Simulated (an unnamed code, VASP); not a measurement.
**One calculation of AgCl, two programs**

The input POSCAR:

```
AgCl
1.0
    0.0623958750      2.7731500000      2.7731500000
    2.8355458750      0.0000000000      2.8355458750
    2.7731500000      2.7731500000      0.0623958750
Ag Cl
1 1
Direct
    0.5000000000      0.5000000000      0.5000000000
    0.0000000000      0.0000000000      0.0000000000
```

Contents of INCAR.step1:

```
PREC     = Accurate       # precision mode
ENCUT    = 520            # plane-wave cutoff, eV
ISMEAR   = 0              # smearing method
SIGMA    = 0.05           # smearing width, eV
LREAL    = False          # projectors in reciprocal space
LASPH    = True           # aspherical terms in the spheres
NELM     = 100            # most SCF steps
NBANDS   = 16             # bands
GGA      = PE             # functional
ALGO     = Normal         # electronic algorithm
EDIFF    = 1E-4           # SCF threshold, eV
LWAVE    = True           # write WAVECAR
LCHARG   = False          # write CHGCAR
```

INCAR.step2

```
PREC     = Accurate       # precision mode
ENCUT    = 520            # plane-wave cutoff, eV
EDIFF    = 1E-6           # SCF threshold, eV
ISMEAR   = 0              # smearing method
SIGMA    = 0.05           # smearing width, eV
LREAL    = False          # projectors in reciprocal space
LASPH    = True           # aspherical terms in the spheres
NELM     = 100            # most SCF steps
ALGO     = Normal         # electronic algorithm
ISIF     = 2              # what is computed and relaxed
LWAVE    = False          # write WAVECAR
LCHARG   = True           # write CHGCAR
METAGGA  = R2SCAN         # meta-GGA
LMIXTAU  = True         
LELF     = True           # ELF
LVHAR    = True         
NBANDS   = 16             # bands
ISTART   = 1
```

File KPOINTS:

```
regular mesh
0
Gamma
  8 8 8
```

Input for the unnamed code:

```yaml
crystal:
  lattice:
    - [0.062395875, 2.77315, 2.77315]
    - [2.835545875, 0.0, 2.835545875]
    - [2.77315, 2.77315, 0.062395875]
  atoms:
    - { symbol: Ag, position: [0.5, 0.5, 0.5] }
    - { symbol: Cl, position: [0.0, 0.0, 0.0] }
basis:
  ecutwfc: 500
kpoints:
  mp_grid: { grid: [8, 8, 8] }
hamiltonian:
  xc: r2scan
scf:
  occupations: { method: gaussian, width: 0.05 }
output:
  forces: true
  stress: true
  eigenvalues: true
```

Change from the starting cell: strain +0.0450 x Voigt [0, 0, 0, 0, 1, 0], atoms carried along.

Alike in both runs: task single point; functional r2SCAN; k mesh 8 × 8 × 8; occupations gaussian, width 0.05 eV; no spin polarisation.

```csv
,VASP,unnamed code
version,VASP 6.6.1,unnamed code
potentials or method,"VASP PAW PBE potentials, release 64 (Ag, Cl)","scalar-relativistic, plane waves, PAW"
plane-wave cutoff (eV),520,500
valence electrons in the cell,18,26
```

```tsv
	VASP	unnamed code	unnamed code less VASP
gap on the k mesh at the Fermi level (eV)	1.38	1.43	+0.053
least direct gap on the mesh (eV)	3.66	3.70	+0.043
pressure (GPa)	-0.1	0.0	+0.08
traceless stress, the component that is largest in VASP (GPa)	-0.25	-0.26	-0.009
```

VASP's potentials were made for PBE, not for r2SCAN. With one functional, cell and mesh, what is left measures potentials, basis and numerics. VASP's potentials hold 18 valence electrons a cell and the unnamed code's 26, so a difference there can come from the potentials and not from the codes.

How long it took:

- unnamed code: 11 s of wall time on 1 thread of an Arm Neoverse V1, started by `dft run input.yaml --threads 1 --pin off --max-ram 2560MiB --backend cpu --events-out ev --progress --plain --runs-dir out`.

Each run was timed once on a host shared with other jobs, which can slow it. A run may also have computed things that aren't shown. The unnamed code was a development build.
